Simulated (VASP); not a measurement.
# KTaS3 (P4/mbm) in VASP: relaxation of cell and atoms with PBE

Aim: the relaxation of cell and atoms of KTaS3 with PBE.

Program: VASP 6.6.1. These are calculated values, not measurements. Logs are shortened: lines on timing, memory, paths and dates and some standing lists are left out, and cuts for length are marked.

### 1 The cell of the first run

The structure is tetragonal, space group P4/mbm (No. 127). The conventional cell has a = 7.058 Å, b = 7.058 Å, c = 4.991 Å, α = 90.00°, β = 90.00°, γ = 90.00°. K (site symmetry mmm) has 12 S at 3.28 to 3.79 Å and 8 Ta at 4.32 Å within 4.4 Å. Ta (site symmetry 4/m) has 6 S at 2.50 to 2.52 Å within 3.3 Å. Within 3.3 Å of S (site symmetry m2m) lie 2 Ta at 2.52 Å and 2 K at 3.28 Å. S (site symmetry 4/m) has 2 Ta at 2.50 Å within 3.3 Å.

### 2 Relaxation of cell and atoms, PBE

Input file INCAR:

```
SYSTEM = KTaS3
ALGO = Normal
EDIFF = 1E-6
EDIFFG = -0.04
ENCUT = 600
GGA = PE
IBRION = 2
ISIF = 3
ISMEAR = 0
LASPH = .TRUE.
LCHARG = .FALSE.
LREAL = .FALSE.
LWAVE = .FALSE.
NELM = 80
NSW = 90
PREC = Accurate
SIGMA = 0.1
```

Input file KPOINTS:

```
k-points
0
G
  4 4 4
  0 0 0
```

Input file POSCAR:

```
KTaS3
1.0
    7.0582661400      0.0000000000      0.0000000000
    0.0000000000      7.0582661400      0.0000000000
    0.0000000000      0.0000000000      4.9909478500
K Ta S
2 2 6
Direct
    0.0000000000      0.5000000000      0.5000000000
    0.5000000000      0.0000000000      0.5000000000
    0.5000000000      0.5000000000      0.0000000000
    0.0000000000      0.0000000000      0.0000000000
    0.7863090500      0.2863090500      0.0000000000
    0.7136909500      0.7863090500      0.0000000000
    0.5000000000      0.5000000000      0.5000000000
    0.2136909500      0.7136909500      0.0000000000
    0.2863090500      0.2136909500      0.0000000000
    0.0000000000      0.0000000000      0.5000000000
```

Potentials or basis: VASP PAW PBE potentials, release 64 (K_sv, Ta_pv, S).

Launch:

```sh
$ cat potpaw_PBE.64/K_sv/POTCAR potpaw_PBE.64/Ta_pv/POTCAR potpaw_PBE.64/S/POTCAR > POTCAR
$ mpirun -np 1 vasp_std > vasp.out
```

OUTCAR:

```text
SYSTEM = KTaS3
   EDIFF = 1E-6
   EDIFFG = -0.04
   ENCUT = 600
   GGA = PE
   IBRION = 2
   ISIF = 3
   ISMEAR = 0
   LASPH = .TRUE.
   LREAL = .FALSE.
   NELM = 80
   NSW = 90
   PREC = Accurate

 ion  position               nearest neighbor table
   1  0.000  0.500  0.500-   5 3.28   8 3.28   5 3.28   8 3.28
   2  0.500  0.000  0.500-   6 3.28   9 3.28   6 3.28   9 3.28
   3  0.500  0.500  0.000-   7 2.50   7 2.50   5 2.52   8 2.52   9 2.52   6 2.52
   4  0.000  0.000  0.000-  10 2.50  10 2.50   8 2.52   9 2.52   5 2.52   6 2.52
   5  0.786  0.286  0.000-   3 2.52   4 2.52   1 3.28   1 3.28
   6  0.714  0.786  0.000-   3 2.52   4 2.52   2 3.28   2 3.28
   7  0.500  0.500  0.500-   3 2.50   3 2.50
   8  0.214  0.714  0.000-   3 2.52   4 2.52   1 3.28   1 3.28
   9  0.286  0.214  0.000-   3 2.52   4 2.52   2 3.28   2 3.28
  10  0.000  0.000  0.500-   4 2.50   4 2.50

  LATTYP: Found a simple tetragonal cell.
 ALAT       =     7.0582661400
 C/A-ratio  =     0.7071067810

  Lattice vectors:

 A1 = (   7.0582661400,   0.0000000000,   0.0000000000)
 A2 = (   0.0000000000,   7.0582661400,   0.0000000000)
 A3 = (   0.0000000000,   0.0000000000,   4.9909478500)

Analysis of symmetry for initial positions (statically):
=====================================================================
 Subroutine PRICEL returns:
 Original cell was already a primitive cell.

 Routine SETGRP: Setting up the symmetry group for a
 simple tetragonal supercell.

 Subroutine GETGRP returns: Found 16 space group operations
 (whereof  8 operations were pure point group operations)
 out of a pool of 16 trial point group operations.

The static configuration has the point symmetry C_4h.
 The point group associated with its full space group is D_4h.

Analysis of symmetry for dynamics (positions and initial velocities):
=====================================================================
 Subroutine PRICEL returns:
 Original cell was already a primitive cell.

 Routine SETGRP: Setting up the symmetry group for a
 simple tetragonal supercell.

 Subroutine GETGRP returns: Found 16 space group operations
 (whereof  8 operations were pure point group operations)
 out of a pool of 16 trial point group operations.

The dynamic configuration has the point symmetry C_4h.
 The point group associated with its full space group is D_4h.

 Subroutine INISYM returns: Found 16 space group operations
 (whereof  8 operations are pure point group operations),
 and found     1 'primitive' translations

----------------------------------------------------------------------------------------

                                     Primitive cell

  volume of cell :     248.6446

  direct lattice vectors                    reciprocal lattice vectors
     7.058266140  0.000000000  0.000000000     0.141677854  0.000000000  0.000000000
     0.000000000  7.058266140  0.000000000     0.000000000  0.141677854  0.000000000
     0.000000000  0.000000000  4.990947850     0.000000000  0.000000000  0.200362743

  length of vectors
     7.058266140  7.058266140  4.990947850     0.141677854  0.141677854  0.200362743

  position of ions in fractional coordinates (direct lattice)
     0.000000000  0.500000000  0.500000000
     0.500000000  0.000000000  0.500000000
     0.500000000  0.500000000  0.000000000
     0.000000000  0.000000000  0.000000000
     0.786309050  0.286309050  0.000000000
     0.713690950  0.786309050  0.000000000
     0.500000000  0.500000000  0.500000000
     0.213690950  0.713690950  0.000000000
     0.286309050  0.213690950  0.000000000
     0.000000000  0.000000000  0.500000000

  ion indices of the primitive-cell ions
   primitive index   ion index
                 1           1
                 2           2
                 3           3
                 4           4
                 5           5
                 6           6
                 7           7
                 8           8
                 9           9
                10          10

----------------------------------------------------------------------------------------

 KPOINTS: k-points

Automatic generation of k-mesh.
 Grid dimensions read from file:
 generate k-points for:    4    4    4

 Generating k-lattice:

  Cartesian coordinates                     Fractional coordinates (reciprocal lattice)
     0.035419464  0.000000000  0.000000000     0.250000000  0.000000000  0.000000000
     0.000000000  0.035419464  0.000000000     0.000000000  0.250000000  0.000000000
     0.000000000  0.000000000  0.050090686     0.000000000  0.000000000  0.250000000

  Length of vectors
     0.035419464  0.035419464  0.050090686

  Shift w.r.t. Gamma in fractional coordinates (k-lattice)
     0.000000000  0.000000000  0.000000000

 Subroutine IBZKPT returns following result:
 ===========================================

 Found     18 irreducible k-points:

 Following reciprocal coordinates:
            Coordinates               Weight
  0.000000  0.000000  0.000000      1.000000
  0.250000  0.000000  0.000000      4.000000
  0.500000  0.000000  0.000000      2.000000
  0.250000  0.250000  0.000000      4.000000
  0.500000  0.250000  0.000000      4.000000
  0.500000  0.500000  0.000000      1.000000
[... 10 lines left out ...]
  0.500000  0.250000  0.500000      4.000000
  0.500000  0.500000  0.500000      1.000000
   k-points           NKPTS =     18   k-points in BZ     NKDIM =     18   number of bands    NBANDS=     45
   number of dos      NEDOS =    301   number of ions     NIONS =     10
   total plane-waves  NPLWV = 125440
   dimension x,y,z NGX =    56 NGY =   56 NGZ =   40
   dimension x,y,z NGXF=   112 NGYF=  112 NGZF=   80
   ions per type =               2   2   6
   NGX,Y,Z   is equivalent  to a cutoff of  13.19, 13.19, 13.32 a.u.
   NGXF,Y,Z  is equivalent  to a cutoff of  26.38, 26.38, 26.65 a.u.
 SYSTEM =  KTaS3
   PREC   = accura    normal or accurate (medium, high low for compatibility)
   ISTART =      0    job   : 0-new  1-cont  2-samecut
   ICHARG =      2    charge: 1-file 2-atom 10-const
   ISPIN  =      1    spin polarized calculation?
   LNONCOLLINEAR =      F non collinear calculations
   LSORBIT =      F    spin-orbit coupling
   LASPH  =      T    aspherical Exc in radial PAW
   ENCUT  =  600.0 eV  44.10 Ry    6.64 a.u.  14.10 14.10  9.97*2*pi/ulx,y,z
   NELM   =     80;   NELMIN=  2; NELMDL= -5     # of ELM steps
   EDIFF  = 0.1E-05   stopping-criterion for ELM
   LREAL  =      F    real-space projection
   EDIFFG = -.4E-01   stopping-criterion for IOM
   NSW    =     90    number of steps for IOM
   IBRION =      2    ionic relax: 0-MD 1-quasi-New 2-CG
   NFREE  =      1    steps in history (QN), initial steepest desc. (CG)
   ISIF   =      3    stress and relaxation
   ISYM   =      2    0-nonsym 1-usesym 2-fastsym
   POTIM  = 0.5000    time-step for ionic-motion
   TEBEG  =    0.0;   TEEND  =   0.0 temperature during run
   PSTRESS=    0.0 pullay stress
   NELECT =      76.0000    total number of electrons
   NUPDOWN=      -1.0000    fix difference up-down
   EMIN   =  10.00;   EMAX   =-10.00  energy-range for DOS
   EFERMI =   0.00;   METHOD = LEGACY
   ISMEAR =     0;   SIGMA  =   0.10  broadening in eV -4-tet -1-fermi 0-gaus
   EFERMI_NEDOS =   21; number of points for ismear=-14 and -15
   IALGO  =     38    algorithm
   IMIX   =      4    mixing-type and parameters
     AMIX     =   0.40;   BMIX     =  1.00
     AMIX_MAG =   1.60;   BMIX_MAG =  1.00
  volume/ion in A,a.u.               =      24.86       167.79
  Fermi-wavevector in a.u.,A,eV,Ry     =   1.102774  2.083940 16.546174  1.216109
  Thomas-Fermi vector in A             =   2.239222
   LORBIT       =      0    0 simple, 1 ext, 2 COOP (PROOUT), +10 PAW based schemes
   GGA     = PE    functional components
   LHFCALC =     F    Hartree Fock is set to
   AEXX    =    0.0000 exact exchange contribution
   IVDW    =     0    specifies the selected vdW correction
   LEPSILON=     F    determine dielectric tensor
   LRPA    =     F    only Hartree local field effects (RPA)
 conjugate gradient relaxation of ions
 non-spin polarized calculation
 Gauss-broadening in eV      SIGMA  =   0.10
  energy-cutoff  :      600.00
  volume of cell :      248.64
 maximum number of plane-waves:      8372
   NGX = 29   NGY = 29   NGZ = 19

--------------------------------------- Ionic step        1  -------------------------------------------

 number of electron      75.9999993 magnetization

 Free energy of the ion-electron system (eV)
  ---------------------------------------------------
  ext. energy  EPLUGINS =         0.00000000
  ---------------------------------------------------
  free energy    TOTEN  =       -59.89836938 eV

  energy without entropy =      -59.88375546  energy(sigma->0) =      -59.89106242

------------------------ aborting loop because EDIFF is reached ----------------------------------------

  FORCE on cell =-STRESS in cart. coord.  units (eV):
  Direction    XX          YY          ZZ          XY          YZ          ZX
  --------------------------------------------------------------------------------------
  -------------------------------------------------------------------------------------
  Total      -10.0642843    -10.0642843     -8.0371420      0.0000000      0.0000000      0.0000000
  in kB      -64.8506579    -64.8506579    -51.7884760      0.0000000      0.0000000      0.0000000
  external PRESSURE =     -60.4965973 kB  Pullay stress =       0.0000000 kB
[... 29 lines left out ...]
  energy  without entropy=      -59.8837554552  energy(sigma->0) =      -59.89106242

--------------------------------------- Ionic step        2  -------------------------------------------

 number of electron      75.9999989 magnetization

 E-fermi :   3.3495     XC(G=0):  -9.6592

 val. band max:        3.2747496517   @ k =   0.5000   0.2500   0.5000
 cond. band min:       3.3868382521   @ k =   0.2500   0.0000   0.5000
 fundamental gap:      0.1120886004
 Fermi energy:         3.3495273684

 k-point     1 :       0.0000    0.0000    0.0000
  band No.  band energies     occupation
      1     -31.9050      2.00000
      2     -31.9046      2.00000
      3     -31.8839      2.00000
      4     -31.8839      2.00000
      5     -31.8746      2.00000
      6     -31.8746      2.00000
[... 982 lines left out ...]
  energy  without entropy=      -60.3302343078  energy(sigma->0) =      -60.33565425

--------------------------------------- Ionic step        5  -------------------------------------------

 number of electron      76.0000018 magnetization

 Free energy of the ion-electron system (eV)
  ---------------------------------------------------
  ext. energy  EPLUGINS =         0.00000000
  ---------------------------------------------------
  free energy    TOTEN  =       -60.34531908 eV

  energy without entropy =      -60.33428230  energy(sigma->0) =      -60.33980069

 E-fermi :   2.9289     XC(G=0):  -9.4381

 val. band max:        2.8600488615   @ k =   0.5000   0.2500   0.5000
 cond. band min:       2.9615521013   @ k =   0.2500   0.0000   0.5000
 fundamental gap:      0.1015032397
 Fermi energy:         2.9289015608

 k-point     1 :       0.0000    0.0000    0.0000
  band No.  band energies     occupation
      1     -32.4462      2.00000
      2     -32.4459      2.00000
      3     -32.4247      2.00000
      4     -32.4247      2.00000
      5     -32.4175      2.00000
      6     -32.4175      2.00000
[... 890 lines left out ...]
  FREE ENERGIE OF THE ION-ELECTRON SYSTEM (eV)
  ---------------------------------------------------
  free  energy   TOTEN  =       -60.3453190811 eV

  energy  without entropy=      -60.3342822982  energy(sigma->0) =      -60.33980069

 reached required accuracy - stopping structural energy minimisation
```

Wall time 8.6 min (1 thread of AMD EPYC 9R45 (Zen 5), shared host); peak memory 0.48 GiB.

What came out:

| Quantity | Value |
| --- | --- |
| Free energy | -60.3453 eV |
| Relaxed volume | 22.71 Å³/atom |
| Relaxed cell | a = 6.817 Å, b = 6.817 Å, c = 4.887 Å, α = 90.00°, β = 90.00°, γ = 90.00° |
| Space group after relaxing (to 0.1 Å) | P4/mbm (No. 127) |
| Energy gained by relaxing | 44.7 meV/atom |
| Ionic steps | 5 |
| Pressure after relaxing | 0.2 GPa |
| Largest force after relaxing | 0.025 eV/Å |
| Band gap on the k mesh | zero (bands 38 and 39 overlap by 0.47 eV) |

Forces in eV/Å, atoms in the order of the input:
```
K    0.000  0.000  0.000
K    0.000  0.000  0.000
Ta   0.000  0.000  0.000
Ta   0.000  0.000  0.000
S   -0.018 -0.018  0.000
S    0.018 -0.018  0.000
S    0.000  0.000  0.000
S    0.018  0.018  0.000
S   -0.018  0.018  0.000
S    0.000  0.000  0.000
```

Step by step:
| step | energy change (eV) | largest force (eV/Å) | pressure (GPa) | volume (Å³) |
| --- | --- | --- | --- | --- |
| 1 | 0.0000 | 0.2038 | -6.05 | 248.64 |
| 2 | -0.2883 | 0.0609 | 4.72 | 216.36 |
| 3 | -0.4428 | 0.0520 | 0.05 | 227.46 |
| 4 | -0.4427 | 0.0483 | 0.20 | 227.05 |
| 5 | -0.4469 | 0.0255 | 0.17 | 227.12 |

Final structure:
```yaml
crystal:
  lattice:
    - [6.81689, 0.00000, 0.00000]
    - [0.00000, 6.81689, 0.00000]
    - [0.00000, 0.00000, 4.88737]
  atoms:
    - { symbol: K, position: [0.00000, 0.50000, 0.50000] }
    - { symbol: K, position: [0.50000, 0.00000, 0.50000] }
    - { symbol: Ta, position: [0.50000, 0.50000, 0.00000] }
    - { symbol: Ta, position: [0.00000, 0.00000, 0.00000] }
    - { symbol: S, position: [0.78543, 0.28543, 0.00000] }
    - { symbol: S, position: [0.71457, 0.78543, 0.00000] }
    - { symbol: S, position: [0.50000, 0.50000, 0.50000] }
    - { symbol: S, position: [0.21457, 0.71457, 0.00000] }
    - { symbol: S, position: [0.28543, 0.21457, 0.00000] }
    - { symbol: S, position: [0.00000, 0.00000, 0.50000] }
```

Caveat: spin-orbit coupling is left out, which moves the levels of the heavy elements.

The gap in the log of VASP goes by the Fermi energy; the results here count the filled bands.